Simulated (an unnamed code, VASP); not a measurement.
Given: the input of a run of VASP 6.6.1 on Fe2O3.

The input INCAR:

```
SYSTEM = Fe2O3
ALGO     = Normal         ! electronic algorithm
EDIFF    = 1E-7           ! SCF threshold, eV
EDIFFG   = -0.01          ! ionic threshold
ENCUT    = 600            ! plane-wave cutoff, eV
GGA      = RP             ! functional
GGA_COMPAT= .FALSE.      
IBRION   = 2              ! ionic algorithm
ISIF     = 3              ! what is computed and relaxed
ISMEAR   = -1             ! smearing method
ISPIN    = 2              ! spin polarisation
IVDW     = 12             ! dispersion correction
KPAR     = 4            
LASPH    = .TRUE.         ! aspherical terms in the spheres
LCHARG   = .FALSE.        ! write CHGCAR
LMAXMIX  = 4              ! l up to which the mixer works
LORBIT   = 11             ! projections on sites
LREAL    = .FALSE.        ! projectors in reciprocal space
LWAVE    = .FALSE.        ! write WAVECAR
MAGMOM   = 3 3 3 3 0 0 0 0 0 0 ! initial moments
NELM     = 200            ! most SCF steps
NELMIN   = 4            
NSW      = 60             ! ionic steps
PREC     = Accurate       ! precision mode
SIGMA    = 0.05           ! smearing width, eV
```

File KPOINTS:

```
k-points
0
G
  7 7 7
  0 0 0
```

File POSCAR:

```
Fe2O3
1.0
    2.5190000000      1.4543453281      4.5906666667
   -2.5190000000      1.4543453281      4.5906666667
    0.0000000000     -2.9086906562      4.5906666667
Fe O
4 6
Direct
    0.3553000000      0.3553000000      0.3553000000
    0.1447000000      0.1447000000      0.1447000000
    0.6447000000      0.6447000000      0.6447000000
    0.8553000000      0.8553000000      0.8553000000
    0.5559000000      0.2500000000      0.9441000000
    0.2500000000      0.9441000000      0.5559000000
    0.9441000000      0.5559000000      0.2500000000
    0.4441000000      0.7500000000      0.0559000000
    0.7500000000      0.0559000000      0.4441000000
    0.0559000000      0.4441000000      0.7500000000
```

Potentials or basis: VASP PAW PBE potentials, release 64 (Fe, O).

Run with:

```sh
$ cat potpaw_PBE.64/Fe/POTCAR potpaw_PBE.64/O/POTCAR > POTCAR
$ mpirun -np 4 vasp_std > vasp.out
```

Q: Translate it to the unnamed code. Potentials there: unnamed-code PAW.

A: As run (the cutoff follows the program's own potentials):

input.yaml

```yaml
crystal:
  lattice:
    - [2.519, 1.4543453281, 4.5906666667]
    - [-2.519, 1.4543453281, 4.5906666667]
    - [0.0, -2.9086906562, 4.5906666667]
  atoms:
    - { symbol: Fe, position: [0.3553, 0.3553, 0.3553], spin: 3.0 }
    - { symbol: Fe, position: [0.1447, 0.1447, 0.1447], spin: 3.0 }
    - { symbol: Fe, position: [0.6447, 0.6447, 0.6447], spin: 3.0 }
    - { symbol: Fe, position: [0.8553, 0.8553, 0.8553], spin: 3.0 }
    - { symbol: O, position: [0.5559, 0.25, 0.9441] }
    - { symbol: O, position: [0.25, 0.9441, 0.5559] }
    - { symbol: O, position: [0.9441, 0.5559, 0.25] }
    - { symbol: O, position: [0.4441, 0.75, 0.0559] }
    - { symbol: O, position: [0.75, 0.0559, 0.4441] }
    - { symbol: O, position: [0.0559, 0.4441, 0.75] }
hamiltonian:
  xc: rpbe
  pseudopotentials: { kind: paw }
  dispersion: d3bj
magnetization:
  spin_polarized: true
kpoints:
  mp_grid: { grid: [7, 7, 7] }
scf:
  occupations: { method: fermi_dirac, width: 0.05 }
output:
  forces: true
  stress: true
relax:
  f_tol: 0.01
  max_steps: 40
  cell: { stress_tol: 0.05 }
```

Potentials or basis: unnamed-code PAW.

Launch:

```sh
$ dft run input.yaml --threads 4 --pin off --max-ram 11264MiB --backend cpu --events-out ev --progress --plain --runs-dir out
```

Both were run:

|  | VASP | unnamed code | unnamed code less VASP |
| --- | --- | --- | --- |
| net moment per atom (μB) | 0.40 | 0.40 | 0.000 |
| size of the moment on the site where the two differ most (μB) | 0.94 | 0.85 | -0.084 |
| relaxed volume (Å³/atom) | 8.50 | 8.45 | -0.047 |
| relaxed length of the cell vector where the two differ most in proportion (Å) | 5.168 | 5.162 | -0.0066 |

VASP's potentials were made for PBE, not for RPBE. Site moments also hang on the region over which each program counts them. VASP's potentials hold 68 valence electrons a cell and the unnamed code's 100, so a difference there can come from the potentials and not from the codes.

Noted on VASP's run: the volume moved by over 15 %. Noted on the unnamed code's run: the volume moved by over 15 %; the plane-wave basis is chosen anew once the cell has moved, so the energies of steps on either side of that aren't comparable.

Run times:

|  | VASP | unnamed code |
| --- | --- | --- |
| wall time | not given | 141 s |
| run on | 4 cores (one MPI rank each) | 4 threads |
| processor | Intel Xeon 6975P-C (Granite Rapids) | Intel Xeon at 2.7 GHz |
| launch command | `mpirun -np 4 vasp_std > vasp.out` | `dft run input.yaml --threads 4 --pin off --max-ram 11264MiB --backend cpu --events-out ev --progress --plain --runs-dir out` |

Each run was timed once on a host shared with other jobs, which can slow it. The unnamed code's time covers its whole relaxation, of 13 steps. The unnamed code was a development build. These times show the scale of the cost.
